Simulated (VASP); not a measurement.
# Zr3SiO8 in VASP: single point with LDA

Aim: the single point of Zr3SiO8 with LDA.

Everything below comes from runs of VASP 6.6.1. Logs are shortened: lines on timing, memory, paths and dates and some standing lists are left out, and cuts for length are marked.

## 1. The cell of the first run

The typed cell holds 12 atoms: a = 4.974 Å, b = 4.971 Å, c = 4.971 Å, α = 90.01°, β = 90.00°, γ = 90.00°.

## 2. Single point, LDA

INCAR reads:

```
SYSTEM = Zr3SiO8
ALGO     = Normal         ! electronic algorithm
EDIFF    = 1E-6           ! SCF threshold, eV
ENCUT    = 600            ! plane-wave cutoff, eV
GGA_COMPAT= .False.      
ISIF     = 2              ! what is computed and relaxed
ISMEAR   = 0              ! smearing method
LASPH    = .True.         ! aspherical terms in the spheres
LCHARG   = .False.        ! write CHGCAR
LREAL    = .False.        ! projectors in reciprocal space
LWAVE    = .False.        ! write WAVECAR
NBANDS   = 56             ! bands
NELM     = 120            ! most SCF steps
PREC     = Accurate       ! precision mode
SIGMA    = 0.1            ! smearing width, eV
```

KPOINTS reads:

```
k-points
0
Gamma
  4 4 4
  0 0 0
```

POSCAR reads:

```
Zr3SiO8
1.0
    4.9740627711      0.0002055858     -0.0001639257
    0.0001971292      4.9711039053     -0.0002627643
   -0.0001580597     -0.0002642303      4.9710026625
Si Zr O
1 3 8
Direct
   -0.0000121405      0.2500152784      0.2043274946
    0.5000413342      0.2499957615      0.7042999771
    0.4999933058      0.7500117052      0.2043297179
    1.0000138963      0.7500074688      0.7043422646
    0.3037856425     -0.0537620342      0.5081229736
    0.1937240123      0.0560399469      1.0104513185
    0.6962132697      0.5537498966      0.5080448254
    0.8062433344      0.4439220063      1.0103912910
    0.3038123140      0.5537208795      0.9005696649
    0.1937665241      0.4439312752      0.3982475415
    0.8062225683      1.0561352081      0.3982621928
    0.6961959388      0.9462326078      0.9006107381
```

Potentials or basis: VASP PAW LDA potentials, release 64 (Si, Zr_sv, O).

Started as:

```
> cat potpaw_LDA.64/Si/POTCAR potpaw_LDA.64/Zr_sv/POTCAR potpaw_LDA.64/O/POTCAR > POTCAR
> mpirun -np 1 vasp_std > vasp.out
```

OUTCAR:

```text
SYSTEM = Zr3SiO8
   EDIFF = 1E-6
   ENCUT = 600
   ISIF = 2
   ISMEAR = 0
   LASPH = .True.
   LREAL = .False.
   NELM = 120
   PREC = Accurate

 ion  position               nearest neighbor table
   1  1.000  0.250  0.204-   6 1.67   8 1.67  10 1.67  11 1.67   4 3.51   4 3.51   4 3.52   4 3.52
                             2 3.52   2 3.52   3 3.52   3 3.52   2 3.52   3 3.52   3 3.52   2 3.52
   2  0.500  0.250  0.704-   9 2.05   5 2.05  12 2.05   7 2.05  11 2.36   8 2.36  10 2.36   6 2.36
                             3 3.51   3 3.52   3 3.52   3 3.52   4 3.52   1 3.52   1 3.52   1 3.52
   3  0.500  0.750  0.204-   7 2.05  12 2.05   9 2.05   5 2.05   6 2.36   8 2.36  11 2.36  10 2.36
                             2 3.51   2 3.52   2 3.52   2 3.52   4 3.52   1 3.52   1 3.52   4 3.52
   4  0.000  0.750  0.704-   5 2.05   9 2.05  12 2.05   7 2.05   6 2.36  10 2.36   8 2.36  11 2.36
                             1 3.51   1 3.51   1 3.52   1 3.52   2 3.52   3 3.52   3 3.52   2 3.52
   5  0.304  0.946  0.508-   2 2.05   3 2.05   4 2.05
   6  0.194  0.056  0.010-   1 1.67   4 2.36   3 2.36   2 2.36
   7  0.696  0.554  0.508-   3 2.05   2 2.05   4 2.05
   8  0.806  0.444  0.010-   1 1.67   4 2.36   2 2.36   3 2.36
   9  0.304  0.554  0.901-   2 2.05   3 2.05   4 2.05
  10  0.194  0.444  0.398-   1 1.67   4 2.36   2 2.36   3 2.36
  11  0.806  0.056  0.398-   1 1.67   4 2.36   2 2.36   3 2.36
  12  0.696  0.946  0.901-   3 2.05   2 2.05   4 2.05

  LATTYP: Found a base centered monoclinic cell.
 ALAT       =    12.1810824034
 B/A-ratio  =     0.5771045708
 C/A-ratio  =     0.7069766224
 COS(beta)  =    -0.9427976064

  Lattice vectors:

 A1 = (  -4.9738656419,   4.9708983195,  -0.0000988386)
 A2 = (  -4.9739047114,   0.0000586445,  -4.9708387368)
 A3 = (   4.9737075822,  -4.9711625498,   4.9711015011)

Analysis of symmetry for initial positions (statically):
=====================================================================
 Subroutine PRICEL returns:
 Original cell was already a primitive cell.

 Routine SETGRP: Setting up the symmetry group for a
 base centered monoclinic supercell.

 Subroutine GETGRP returns: Found  1 space group operations
 (whereof  1 operations were pure point group operations)
 out of a pool of  4 trial point group operations.

The static configuration has the point symmetry C_1 .

Analysis of symmetry for dynamics (positions and initial velocities):
=====================================================================
 Subroutine PRICEL returns:
 Original cell was already a primitive cell.

 Routine SETGRP: Setting up the symmetry group for a
 base centered monoclinic supercell.

 Subroutine GETGRP returns: Found  1 space group operations
 (whereof  1 operations were pure point group operations)
 out of a pool of  4 trial point group operations.

The dynamic configuration has the point symmetry C_1 .

 Subroutine INISYM returns: Found  1 space group operations
 (whereof  1 operations are pure point group operations),
 and found     1 'primitive' translations

----------------------------------------------------------------------------------------

                                     Primitive cell

  volume of cell :     122.9159

  direct lattice vectors                    reciprocal lattice vectors
     4.974062771  0.000205586 -0.000163926     0.201042900 -0.000007972  0.000006392
     0.000197129  4.971103905 -0.000262764    -0.000008314  0.201162563  0.000010692
    -0.000158060 -0.000264230  4.971002663     0.000006629  0.000010633  0.201166660

  length of vectors
     4.974062778  4.971103916  4.971002672     0.201042900  0.201162564  0.201166661

  position of ions in fractional coordinates (direct lattice)
     0.999987860  0.250015278  0.204327495
     0.500041334  0.249995762  0.704299977
     0.499993306  0.750011705  0.204329718
     0.000013896  0.750007469  0.704342265
     0.303785643  0.946237966  0.508122974
     0.193724012  0.056039947  0.010451319
     0.696213270  0.553749897  0.508044825
     0.806243334  0.443922006  0.010391291
     0.303812314  0.553720879  0.900569665
     0.193766524  0.443931275  0.398247541
     0.806222568  0.056135208  0.398262193
     0.696195939  0.946232608  0.900610738

  ion indices of the primitive-cell ions
   primitive index   ion index
                 1           1
                 2           2
                 3           3
                 4           4
                 5           5
                 6           6
                 7           7
                 8           8
                 9           9
                10          10
                11          11
                12          12

----------------------------------------------------------------------------------------

 KPOINTS: k-points

Automatic generation of k-mesh.
 Grid dimensions read from file:
 generate k-points for:    4    4    4

 Generating k-lattice:

  Cartesian coordinates                     Fractional coordinates (reciprocal lattice)
     0.050260725 -0.000001993  0.000001598     0.250000000 -0.000000000  0.000000000
    -0.000002079  0.050290641  0.000002673     0.000000000  0.250000000  0.000000000
     0.000001657  0.000002658  0.050291665     0.000000000  0.000000000  0.250000000

  Length of vectors
     0.050260725  0.050290641  0.050291665

  Shift w.r.t. Gamma in fractional coordinates (k-lattice)
     0.000000000  0.000000000  0.000000000

 Subroutine IBZKPT returns following result:
 ===========================================

 Found     36 irreducible k-points:

 Following reciprocal coordinates:
            Coordinates               Weight
  0.000000  0.000000  0.000000      1.000000
  0.250000 -0.000000  0.000000      2.000000
  0.500000 -0.000000  0.000000      1.000000
  0.000000  0.250000 -0.000000      2.000000
  0.000000 -0.000000  0.250000      2.000000
  0.250000  0.250000  0.000000      2.000000
[... 16 lines left out ...]
  0.000000  0.250000  0.500000      2.000000
  0.250000  0.500000  0.250000      2.000000
 [... further k-points ...]
   k-points           NKPTS =     36   k-points in BZ     NKDIM =     36   number of bands    NBANDS=     56
   number of dos      NEDOS =    301   number of ions     NIONS =     12
   total plane-waves  NPLWV =  64000
   dimension x,y,z NGX =    40 NGY =   40 NGZ =   40
   dimension x,y,z NGXF=    80 NGYF=   80 NGZF=   80
   ions per type =               1   3   8
   NGX,Y,Z   is equivalent  to a cutoff of  13.37, 13.38, 13.38 a.u.
   NGXF,Y,Z  is equivalent  to a cutoff of  26.74, 26.75, 26.75 a.u.
 SYSTEM =  Zr3SiO8
   PREC   = accura    normal or accurate (medium, high low for compatibility)
   ISTART =      0    job   : 0-new  1-cont  2-samecut
   ICHARG =      2    charge: 1-file 2-atom 10-const
   ISPIN  =      1    spin polarized calculation?
   LNONCOLLINEAR =      F non collinear calculations
   LSORBIT =      F    spin-orbit coupling
   LASPH  =      T    aspherical Exc in radial PAW
   ENCUT  =  600.0 eV  44.10 Ry    6.64 a.u.   9.93  9.93  9.93*2*pi/ulx,y,z
   NELM   =    120;   NELMIN=  2; NELMDL= -5     # of ELM steps
   EDIFF  = 0.1E-05   stopping-criterion for ELM
   LREAL  =      F    real-space projection
   EDIFFG = 0.1E-04   stopping-criterion for IOM
   NSW    =      0    number of steps for IOM
   IBRION =     -1    ionic relax: 0-MD 1-quasi-New 2-CG
   NFREE  =      0    steps in history (QN), initial steepest desc. (CG)
   ISIF   =      2    stress and relaxation
   ISYM   =      2    0-nonsym 1-usesym 2-fastsym
   POTIM  = 0.5000    time-step for ionic-motion
   TEBEG  =    0.0;   TEEND  =   0.0 temperature during run
   PSTRESS=    0.0 pullay stress
   NELECT =      88.0000    total number of electrons
   NUPDOWN=      -1.0000    fix difference up-down
   EMIN   =  10.00;   EMAX   =-10.00  energy-range for DOS
   EFERMI =   0.00;   METHOD = LEGACY
   ISMEAR =     0;   SIGMA  =   0.10  broadening in eV -4-tet -1-fermi 0-gaus
   EFERMI_NEDOS =   21; number of points for ismear=-14 and -15
   IALGO  =     38    algorithm
   IMIX   =      4    mixing-type and parameters
     AMIX     =   0.40;   BMIX     =  1.00
     AMIX_MAG =   1.60;   BMIX_MAG =  1.00
  volume/ion in A,a.u.               =      10.24        69.12
  Fermi-wavevector in a.u.,A,eV,Ry     =   1.464535  2.767569 29.182621  2.144862
  Thomas-Fermi vector in A             =   2.580499
   LORBIT       =      0    0 simple, 1 ext, 2 COOP (PROOUT), +10 PAW based schemes
   GGA     = CA    functional components
   LHFCALC =     F    Hartree Fock is set to
   AEXX    =    0.0000 exact exchange contribution
   IVDW    =     0    specifies the selected vdW correction
   LEPSILON=     F    determine dielectric tensor
   LRPA    =     F    only Hartree local field effects (RPA)
 non-spin polarized calculation
 Gauss-broadening in eV      SIGMA  =   0.10
  energy-cutoff  :      600.00
  volume of cell :      122.92
 maximum number of plane-waves:      4130
   NGX = 19   NGY = 19   NGZ = 19

 number of electron      88.0000013 magnetization

 Free energy of the ion-electron system (eV)
  ---------------------------------------------------
  ext. energy  EPLUGINS =         0.00000000
  ---------------------------------------------------
  free energy    TOTEN  =      -120.35359490 eV

  energy without entropy =     -120.35359490  energy(sigma->0) =     -120.35359490

 E-fermi :   7.1012     XC(G=0): -12.3299

 val. band max:        6.5497627223   @ k =   0.5000  -0.0000   0.0000
 cond. band min:      10.5223789083   @ k =   0.0000   0.0000   0.0000
 fundamental gap:      3.9726161860
 Fermi energy:         7.1012176013

 k-point     1 :       0.0000    0.0000    0.0000
  band No.  band energies     occupation
      1     -40.5678      2.00000
      2     -40.4976      2.00000
      3     -40.4958      2.00000
      4     -19.3998      2.00000
      5     -19.3996      2.00000
      6     -19.3994      2.00000
[... 48 lines left out ...]
     55      13.9998      0.00000
     56      14.0773      0.00000

 k-point     2 :       0.2500   -0.0000    0.0000
  band No.  band energies     occupation
      1     -40.5586      2.00000
      2     -40.5068      2.00000
      3     -40.4958      2.00000
      4     -19.3463      2.00000
      5     -19.3460      2.00000
      6     -19.3104      2.00000
[... 48 lines left out ...]
     55      13.9451      0.00000
     56      14.4032      0.00000

 k-point     3 :       0.5000   -0.0000    0.0000
  band No.  band energies     occupation
      1     -40.5433      2.00000
      2     -40.5221      2.00000
      3     -40.4957      2.00000
      4     -19.2766      2.00000
      5     -19.2762      2.00000
      6     -19.0906      2.00000
[... 1172 lines left out ...]
 k-point    23 :       0.0000    0.2500    0.5000
  band No.  band energies     occupation
      1     -40.5376      2.00000
      2     -40.5194      2.00000
      3     -40.5040      2.00000
      4     -19.3361      2.00000
      5     -19.2644      2.00000
      6     -19.1008      2.00000
[... 48 lines left out ...]
     55      14.1015      0.00000
     56      14.1733      0.00000

 k-point    24 :       0.2500    0.5000    0.2500
  band No.  band energies     occupation
      1     -40.5326      2.00000
      2     -40.5195      2.00000
      3     -40.5087      2.00000
      4     -19.4951      2.00000
      5     -19.1680      2.00000
      6     -19.1517      2.00000
[... 48 lines left out ...]
     55      13.7388      0.00000
     56      14.1220      0.00000

 [... further k-points ...]

------------------------ aborting loop because EDIFF is reached ----------------------------------------

  FORCE on cell =-STRESS in cart. coord.  units (eV):
  Direction    XX          YY          ZZ          XY          YZ          ZX
  --------------------------------------------------------------------------------------
  -------------------------------------------------------------------------------------
  Total        0.1248469      0.2338190      0.2401175     -0.0074177      0.0076722      0.0043501
  in kB        1.6273471      3.0477709      3.1298705     -0.0966881      0.1000047      0.0567020
  external PRESSURE =       2.6016628 kB  Pullay stress =       0.0000000 kB

 VOLUME and BASIS-vectors are now :
 -----------------------------------------------------------------------------
  energy-cutoff  :      600.00
  volume of cell :      122.92
      direct lattice vectors                 reciprocal lattice vectors
     4.974062771  0.000205586 -0.000163926     0.201042900 -0.000007972  0.000006392
     0.000197129  4.971103905 -0.000262764    -0.000008314  0.201162563  0.000010692
    -0.000158060 -0.000264230  4.971002663     0.000006629  0.000010633  0.201166660

 POSITION                                       TOTAL-FORCE (eV/Angst)
 -----------------------------------------------------------------------------------
      4.97402      1.24300      1.01548        -0.001117     -0.000455      0.002546
      2.48717      1.24267      3.50093        -0.000043      0.001094      0.000632
      2.48711      3.72843      1.01544        -0.000291     -0.000464     -0.000278
      0.00011      3.72818      3.50109        -0.000566     -0.001054     -0.000301
      1.51116      4.70378      2.52558        -0.011603      0.013015     -0.013754
      0.96360      0.27862      0.05191         0.040183     -0.037244     -0.038880
      3.46304      2.75276      2.52523         0.012490     -0.011684     -0.010818
      4.01039      2.20695      0.05141        -0.037888      0.037142     -0.038132
      1.51115      2.75243      4.47654        -0.012942     -0.012115      0.013351
      0.96383      2.20676      1.97954         0.038049      0.036482      0.036618
      4.01015      0.27911      1.97962        -0.037989     -0.038488      0.037748
      3.46297      4.70373      4.47658         0.011716      0.013770      0.011269
 -----------------------------------------------------------------------------------
    total drift:                               -0.000000      0.000006     -0.000804

  FREE ENERGIE OF THE ION-ELECTRON SYSTEM (eV)
  ---------------------------------------------------
  free  energy   TOTEN  =      -120.3535949029 eV

  energy  without entropy=     -120.3535949029  energy(sigma->0) =     -120.35359490
```

Run time: 6.6 min. Hardware: 1 thread of Oxide Virtual Turin-like, shared host; peak memory 0.32 GiB.

Results:

```yaml
Free_energy: -120.3536 eV
Pressure: 0.3 GPa
Largest_force: 0.067 eV/Å
Band_gap_on_the_k_mesh: 3.97 eV (least direct gap 4.02 eV)
```

Forces in eV/Å, atoms in the order of the input:
```
Si  -0.001  0.000  0.003
Zr   0.000  0.001  0.001
Zr   0.000  0.000  0.000
Zr  -0.001 -0.001  0.000
O   -0.012  0.013 -0.014
O    0.040 -0.037 -0.039
O    0.012 -0.012 -0.011
O   -0.038  0.037 -0.038
O   -0.013 -0.012  0.013
O    0.038  0.036  0.037
O   -0.038 -0.038  0.038
O    0.012  0.014  0.011
```

A k mesh can miss the band edges.
